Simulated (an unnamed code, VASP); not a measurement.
**Two plane-wave programs on Cu**

The input INCAR:

```
SYSTEM = Cu
PREC     = Accurate       ! precision mode
ENCUT    = 520            ! plane-wave cutoff, eV
EDIFF    = 1E-6           ! SCF threshold, eV
ISMEAR   = 0              ! smearing method
SIGMA    = 0.15           ! smearing width, eV
LREAL    = .False.        ! projectors in reciprocal space
LASPH    = .True.         ! aspherical terms in the spheres
NELM     = 100            ! most SCF steps
ALGO     = Fast           ! electronic algorithm
ISIF     = 2              ! what is computed and relaxed
LWAVE    = .False.        ! write WAVECAR
LCHARG   = .False.        ! write CHGCAR
GGA      = PS             ! functional
NBANDS   = 18             ! bands
```

Contents of KPOINTS:

```
regular mesh
0
Gamma
  24 24 12
  0 0 0
```

POSCAR

```
Cu
1.0
    2.6354605366      0.0000000000      0.0000000000
   -1.3177302683      2.2823757754      0.0000000000
    0.0000000000      0.0000000000      4.1125710000
Cu
2
Direct
    0.3333333333      0.6666666667      0.2500000000
    0.6666666667      0.3333333333      0.7500000000
```

Input for the unnamed code:

```yaml
crystal:
  lattice:
    - [2.6354605366, 0.0, 0.0]
    - [-1.3177302683, 2.2823757754, 0.0]
    - [0.0, 0.0, 4.112571]
  atoms:
    - { symbol: Cu, position: [0.3333333333, 0.6666666667, 0.25] }
    - { symbol: Cu, position: [0.6666666667, 0.3333333333, 0.75] }
basis:
  ecutwfc: 420
kpoints:
  mp_grid: { grid: [24, 24, 12] }
hamiltonian:
  xc: pbesol
scf:
  occupations: { method: gaussian, width: 0.15 }
output:
  forces: true
  stress: true
  eigenvalues: true
  write_density: true
  write_potential: true
  elf: true
  volumetric_format: npy
```

Change from the starting cell: strain +0.040 along x and y, +0.000 along z, atoms carried along.

Alike in both runs: task single point; functional PBEsol; k mesh 24 × 24 × 12; occupations gaussian, width 0.15 eV; no spin polarisation.

```csv
,VASP,unnamed code
version,VASP 6.6.1,unnamed code
potentials or method,"VASP PAW PBE potentials, release 64 (Cu)","scalar-relativistic, plane waves, PAW"
plane-wave cutoff (eV),520,420
valence electrons in the cell,22,38
```

|  | VASP | unnamed code | unnamed code less VASP |
| --- | --- | --- | --- |
| gap on the k mesh at the Fermi level (eV) | none | none | - |
| pressure (GPa) | -11.0 | -11.5 | -0.46 |
| traceless stress, the component that is largest in VASP (GPa) | 4.48 | 4.49 | +0.010 |

VASP's potentials were made for PBE, not for PBEsol. A gap of «none» marks a metal or a gap that the smearing closes. The functional is the same, so the differences come from potentials, cutoffs and numerics. VASP's potentials hold 22 valence electrons a cell and the unnamed code's 38, so a difference there can come from the potentials and not from the codes.

Cost of the runs:

- unnamed code: 24 s of wall time on 1 thread of an Arm Neoverse N1, started by `dft run input.yaml --threads 1 --pin off --max-ram 2560MiB --backend cpu --events-out ev --progress --plain --runs-dir out`.

Each run was timed once on a host shared with other jobs, which can slow it. A time includes anything else that the run computed. The unnamed code was a development build. These times show the scale of the cost.
